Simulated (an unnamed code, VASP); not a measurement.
# One calculation of C, two programs

```
C
1.0
     2.46466    0.00000    0.00000
    -1.23233    2.13446    0.00000
     0.00000    0.00000    3.57197
C
2
Direct
  0.32522 0.66667 0.99124
  0.67478 0.33333 0.00876
```

Change from the starting cell: mode 4 frozen in at -0.031 Å and mode 5 at -0.020 Å (largest displacements).

Alike in both runs: task single point; functional PBE; dispersion D3(BJ); k mesh 21 × 21 × 12; occupations gaussian, width 0.15 eV; no spin polarisation.

|  | VASP | unnamed code |
| --- | --- | --- |
| version | VASP 6.6.1 | unnamed code |
| potentials or method | VASP PAW PBE potentials, release 64 (C) | scalar-relativistic, plane waves, PAW |
| plane-wave cutoff (eV) | 520 | 520 |
| valence electrons in the cell | 8 | 8 |

The unnamed code gave:

- gap on the k mesh at the Fermi level (eV): none
- pressure (GPa): 0.5
- traceless stress, the component that is largest in VASP (GPa): 3.87
- rms of the force components (eV/Å): 1.376

**Question.** Estimate VASP's values.

**Answer.** gap on the k mesh at the Fermi level (eV): none; pressure (GPa): 0.9; traceless stress, the component that is largest in VASP (GPa): 3.94; rms of the force components (eV/Å): 1.377.

Atom by atom the forces differ by 0.003 eV/Å (rms over components). A gap of «none» marks a metal or a gap that the smearing closes.

How long it took:

|  | VASP | unnamed code |
| --- | --- | --- |
| wall time | not given | 62 s |
| run on | 1 core | 1 thread |
| processor | Intel Xeon Platinum 8259CL (Skylake/Cascade Lake) | Arm Neoverse N1 |
| launch command | `mpirun -np 1 vasp_std > vasp.out` | `dft run input.yaml --threads 1 --pin off --max-ram 2048MiB --backend cpu --events-out ev --progress --plain --runs-dir out` |

Each run was timed once on a host shared with other jobs, which can slow it. A time includes anything else that the run computed. The unnamed code was a development build. These times show the scale of the cost.
